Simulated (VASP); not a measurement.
# BP in VASP: single point with PBE+D3(BJ)

Aim: the single point of BP with PBE+D3(BJ).

Everything below comes from runs of VASP 6.6.1. Logs are shortened: lines on timing, memory, paths and dates and some standing lists are left out, and cuts for length are marked.

### 1 The cell of the first run

The cell holds a slab with vacuum, 2 atoms: a = 3.148 Å, b = 3.148 Å, c = 18.200 Å, α = 90.00°, β = 90.00°, γ = 120.00°.

### 2 Single point, PBE+D3(BJ)

Input file INCAR:

```
SYSTEM = BP
PREC = Accurate
ENCUT = 420
EDIFF = 1E-6
ISMEAR = 0
SIGMA = 0.04
LREAL = .False.
LASPH = .True.
NELM = 120
ALGO = Normal
ISIF = 2
LWAVE = .False.
LCHARG = .False.
LDIPOL = .True.
IDIPOL = 3
DIPOL = 0.5 0.5 0.605
GGA = PE
IVDW = 12
NBANDS = 11
GGA_COMPAT = .False.
NELMDL = -8
```

Input file KPOINTS:

```
regular mesh
0
Gamma
  12 12 1
  0 0 0
```

Input file POSCAR:

```
BP
1.0
    3.1484576594      0.0000000000      0.0000000000
   -1.5742288297      2.7266443158      0.0000000000
    0.0000000000      0.0000000000     18.2000000000
B P
1 1
Direct
    0.0000000000      0.0000000000      0.6050230335
    0.6666666667      0.3333333333      0.6046274542
```

Potentials or basis: VASP PAW PBE potentials, release 64 (B, P).

Launch:

```
$ cat potpaw_PBE.64/B/POTCAR potpaw_PBE.64/P/POTCAR > POTCAR
$ mpirun -np 1 vasp_std > vasp.out
```

OUTCAR:

```text
SYSTEM = BP
   PREC = Accurate
   ENCUT = 420
   EDIFF = 1E-6
   ISMEAR = 0
   LREAL = .False.
   LASPH = .True.
   NELM = 120
   ISIF = 2
   GGA = PE
   IVDW = 12
   NELMDL = -8
 IVDW          = 12

 ion  position               nearest neighbor table
   1  0.000  0.000  0.605-   2 1.82   2 1.82   2 1.82
   2  0.667  0.333  0.605-   1 1.82   1 1.82   1 1.82

  LATTYP: Found a hexagonal cell.
 ALAT       =     3.1484576594
 C/A-ratio  =     5.7806081481

  Lattice vectors:

 A1 = (   3.1484576594,   0.0000000000,   0.0000000000)
 A2 = (  -1.5742288297,   2.7266443158,   0.0000000000)
 A3 = (   0.0000000000,   0.0000000000,  18.2000000000)

Analysis of symmetry for initial positions (statically):
=====================================================================
 Subroutine PRICEL returns:
 Original cell was already a primitive cell.

 Routine SETGRP: Setting up the symmetry group for a
 hexagonal supercell.

 Subroutine GETGRP returns: Found  6 space group operations
 (whereof  6 operations were pure point group operations)
 out of a pool of 24 trial point group operations.

The static configuration has the point symmetry C_3v.

Analysis of symmetry for dynamics (positions and initial velocities):
=====================================================================
 Subroutine PRICEL returns:
 Original cell was already a primitive cell.

 Routine SETGRP: Setting up the symmetry group for a
 hexagonal supercell.

 Subroutine GETGRP returns: Found  6 space group operations
 (whereof  6 operations were pure point group operations)
 out of a pool of 24 trial point group operations.

The dynamic configuration has the point symmetry C_3v.

 Subroutine INISYM returns: Found  6 space group operations
 (whereof  6 operations are pure point group operations),
 and found     1 'primitive' translations

----------------------------------------------------------------------------------------

                                     Primitive cell

  volume of cell :     156.2420

  direct lattice vectors                    reciprocal lattice vectors
     3.148457659  0.000000000  0.000000000     0.317615832  0.183375586  0.000000000
    -1.574228830  2.726644316  0.000000000     0.000000000  0.366751173  0.000000000
     0.000000000  0.000000000 18.200000000     0.000000000  0.000000000  0.054945055

  length of vectors
     3.148457659  3.148457659 18.200000000     0.366751173  0.366751173  0.054945055

  position of ions in fractional coordinates (direct lattice)
     0.000000000  0.000000000  0.605023033
     0.666666667  0.333333333  0.604627454

  ion indices of the primitive-cell ions
   primitive index   ion index
                 1           1
                 2           2

----------------------------------------------------------------------------------------

 KPOINTS: regular mesh

Automatic generation of k-mesh.
 Grid dimensions read from file:
 generate k-points for:   12   12    1

 Generating k-lattice:

  Cartesian coordinates                     Fractional coordinates (reciprocal lattice)
     0.026467986  0.015281299  0.000000000     0.083333333  0.000000000  0.000000000
     0.000000000  0.030562598  0.000000000     0.000000000  0.083333333  0.000000000
     0.000000000  0.000000000  0.054945055     0.000000000  0.000000000  1.000000000

  Length of vectors
     0.030562598  0.030562598  0.054945055

  Shift w.r.t. Gamma in fractional coordinates (k-lattice)
     0.000000000  0.000000000  0.000000000

 Subroutine IBZKPT returns following result:
 ===========================================

 Found     19 irreducible k-points:

 Following reciprocal coordinates:
            Coordinates               Weight
  0.000000  0.000000  0.000000      1.000000
  0.083333 -0.000000  0.000000      6.000000
  0.166667 -0.000000  0.000000      6.000000
  0.250000  0.000000  0.000000      6.000000
  0.333333 -0.000000  0.000000      6.000000
  0.416667 -0.000000  0.000000      6.000000
[... 11 lines left out ...]
  0.333333  0.250000  0.000000     12.000000
  0.333333  0.333333  0.000000      2.000000
   k-points           NKPTS =     19   k-points in BZ     NKDIM =     19   number of bands    NBANDS=     11
   number of dos      NEDOS =    301   number of ions     NIONS =      2
   total plane-waves  NPLWV =  72576
   dimension x,y,z NGX =    24 NGY =   24 NGZ =  126
   dimension x,y,z NGXF=    48 NGYF=   48 NGZF=  252
   ions per type =               1   1
   NGX,Y,Z   is equivalent  to a cutoff of  12.67, 12.67, 11.51 a.u.
   NGXF,Y,Z  is equivalent  to a cutoff of  25.35, 25.35, 23.02 a.u.
 SYSTEM =  BP
   PREC   = accura    normal or accurate (medium, high low for compatibility)
   ISTART =      0    job   : 0-new  1-cont  2-samecut
   ICHARG =      2    charge: 1-file 2-atom 10-const
   ISPIN  =      1    spin polarized calculation?
   LNONCOLLINEAR =      F non collinear calculations
   LSORBIT =      F    spin-orbit coupling
   LASPH  =      T    aspherical Exc in radial PAW
   ENCUT  =  420.0 eV  30.87 Ry    5.56 a.u.   5.26  5.26 30.41*2*pi/ulx,y,z
   NELM   =    120;   NELMIN=  2; NELMDL= -8     # of ELM steps
   EDIFF  = 0.1E-05   stopping-criterion for ELM
   LREAL  =      F    real-space projection
   EDIFFG = 0.1E-04   stopping-criterion for IOM
   NSW    =      0    number of steps for IOM
   IBRION =     -1    ionic relax: 0-MD 1-quasi-New 2-CG
   NFREE  =      0    steps in history (QN), initial steepest desc. (CG)
   ISIF   =      2    stress and relaxation
   ISYM   =      2    0-nonsym 1-usesym 2-fastsym
   POTIM  = 0.5000    time-step for ionic-motion
   TEBEG  =    0.0;   TEEND  =   0.0 temperature during run
   PSTRESS=    0.0 pullay stress
   NELECT =       8.0000    total number of electrons
   NUPDOWN=      -1.0000    fix difference up-down
   EMIN   =  10.00;   EMAX   =-10.00  energy-range for DOS
   EFERMI =   0.00;   METHOD = LEGACY
   ISMEAR =     0;   SIGMA  =   0.04  broadening in eV -4-tet -1-fermi 0-gaus
   EFERMI_NEDOS =   21; number of points for ismear=-14 and -15
   IALGO  =     38    algorithm
   IMIX   =      4    mixing-type and parameters
     AMIX     =   0.40;   BMIX     =  1.00
     AMIX_MAG =   1.60;   BMIX_MAG =  1.00
  volume/ion in A,a.u.               =      78.12       527.19
  Fermi-wavevector in a.u.,A,eV,Ry     =   0.607909  1.148782  5.028087  0.369554
  Thomas-Fermi vector in A             =   1.662545
   LORBIT       =      0    0 simple, 1 ext, 2 COOP (PROOUT), +10 PAW based schemes
   GGA     = PE    functional components
   LHFCALC =     F    Hartree Fock is set to
   AEXX    =    0.0000 exact exchange contribution
   IVDW    =    12    specifies the selected vdW correction
   LEPSILON=     F    determine dielectric tensor
   LRPA    =     F    only Hartree local field effects (RPA)
 non-spin polarized calculation
 Gauss-broadening in eV      SIGMA  =   0.04
  energy-cutoff  :      420.00
  volume of cell :      156.24
 maximum number of plane-waves:      3076
 NGX is ok and might be reduce to    24
   NGX = 11   NGY = 11   NGZ = 61

 dipolmoment           0.000000      0.000000     -0.000000 electrons x Angstroem

 number of electron       8.0000001 magnetization

 dipolmoment           0.000000      0.000000      0.000205 electrons x Angstroem

 Free energy of the ion-electron system (eV)
  ---------------------------------------------------
  ext. energy  EPLUGINS =         0.00000000
  ---------------------------------------------------
  free energy    TOTEN  =       -12.12749105 eV

  energy without entropy =      -12.12749105  energy(sigma->0) =      -12.12749105

 E-fermi :  -3.0343     XC(G=0):  -2.3818

 val. band max:       -3.2146357737   @ k =   0.3333   0.3333   0.0000
 cond. band min:      -2.3755451140   @ k =   0.3333   0.3333   0.0000
 fundamental gap:      0.8390906597
 Fermi energy:        -3.0342808108

 k-point     1 :       0.0000    0.0000    0.0000
  band No.  band energies     occupation
      1     -17.2187      2.00000
      2      -7.6220      2.00000
      3      -4.8317      2.00000
      4      -4.8317      2.00000
      5       0.4263      0.00000
      6       1.6149      0.00000
      7       1.6201      0.00000
      8       1.6201      0.00000
      9       1.9571      0.00000
     10       3.0384      0.00000
     11       3.3063      0.00000

 k-point     2 :       0.0833   -0.0000    0.0000
  band No.  band energies     occupation
      1     -17.1082      2.00000
      2      -7.5019      2.00000
      3      -5.3718      2.00000
      4      -5.0484      2.00000
      5       0.5519      0.00000
      6       1.4469      0.00000
      7       1.7522      0.00000
      8       2.0731      0.00000
      9       2.1048      0.00000
     10       3.4053      0.00000
     11       3.4429      0.00000

 k-point     3 :       0.1667   -0.0000    0.0000
  band No.  band energies     occupation
      1     -16.7793      2.00000
      2      -7.1442      2.00000
      3      -6.6599      2.00000
      4      -5.5468      2.00000
      5       0.8225      0.00000
      6       1.1677      0.00000
      7       2.1616      0.00000
      8       2.5267      0.00000
      9       3.2751      0.00000
     10       3.7626      0.00000
     11       3.9409      0.00000
[... 197 lines left out ...]
 k-point    18 :       0.3333    0.2500    0.0000
  band No.  band energies     occupation
      1     -13.8430      2.00000
      2     -11.1911      2.00000
      3      -9.2674      2.00000
      4      -3.7611      2.00000
      5      -1.8767      0.00000
      6       3.5022      0.00000
      7       3.5208      0.00000
      8       4.9739      0.00000
      9       6.1430      0.00000
     10       6.8591      0.00000
     11       7.1400      0.00000

 k-point    19 :       0.3333    0.3333    0.0000
  band No.  band energies     occupation
      1     -13.5602      2.00000
      2     -11.2495      2.00000
      3      -9.7444      2.00000
      4      -3.2146      2.00000
      5      -2.3755      0.00000
      6       3.1308      0.00000
      7       4.3146      0.00000
      8       5.4480      0.00000
      9       6.7738      0.00000
     10       7.7555      0.00000
     11       7.8218      0.00000

------------------------ aborting loop because EDIFF is reached ----------------------------------------

 vacuum level on the upper side and lower side of the slab       (xc-potential included)        -0.216        -0.222

 Edisp (eV)   -0.26716

 E8    (eV) :    -0.1048

  FORCE on cell =-STRESS in cart. coord.  units (eV):
  Direction    XX          YY          ZZ          XY          YZ          ZX
  --------------------------------------------------------------------------------------
  -------------------------------------------------------------------------------------
  Total       1.91750     1.91750    -0.00567     0.00000     0.00000     0.00000
  in kB      19.66297    19.66297    -0.05811     0.00000     0.00000     0.00000
  external pressure =       13.09 kB  Pullay stress =        0.00 kB

 VOLUME and BASIS-vectors are now :
 -----------------------------------------------------------------------------
  energy-cutoff  :      420.00
  volume of cell :      156.24
      direct lattice vectors                 reciprocal lattice vectors
     3.148457659  0.000000000  0.000000000     0.317615832  0.183375586  0.000000000
    -1.574228830  2.726644316  0.000000000     0.000000000  0.366751173  0.000000000
     0.000000000  0.000000000 18.200000000     0.000000000  0.000000000  0.054945055

 POSITION                                       TOTAL-FORCE (eV/Angst)
 -----------------------------------------------------------------------------------
      0.00000      0.00000     11.01142         0.000000     -0.000000     -0.016180
      1.57423      0.90888     11.00422        -0.000000      0.000000      0.016180
 -----------------------------------------------------------------------------------
    total drift:                                0.000000     -0.000000      0.000157

  FREE ENERGIE OF THE ION-ELECTRON SYSTEM (eV)
  ---------------------------------------------------
  free  energy   TOTEN  =       -12.3946545418 eV

  energy  without entropy=      -12.3946545418  energy(sigma->0) =      -12.39465454

 vacuum level on the upper side and lower side of the slab         1.682         1.675
```

It took 19 s on 1 thread of Intel Xeon 6975P-C (Granite Rapids), shared host; peak memory 0.26 GiB.

Results:

| Property | Result |
| --- | --- |
| Free energy | -12.3947 eV |
| Largest force | 0.016 eV/Å |
| Band gap on the k mesh | 0.84 eV |
| Dispersion energy per atom | -0.134 eV |

Forces in eV/Å, atoms in the order of the input:
```
B    0.000  0.000 -0.016
P    0.000  0.000  0.016
```
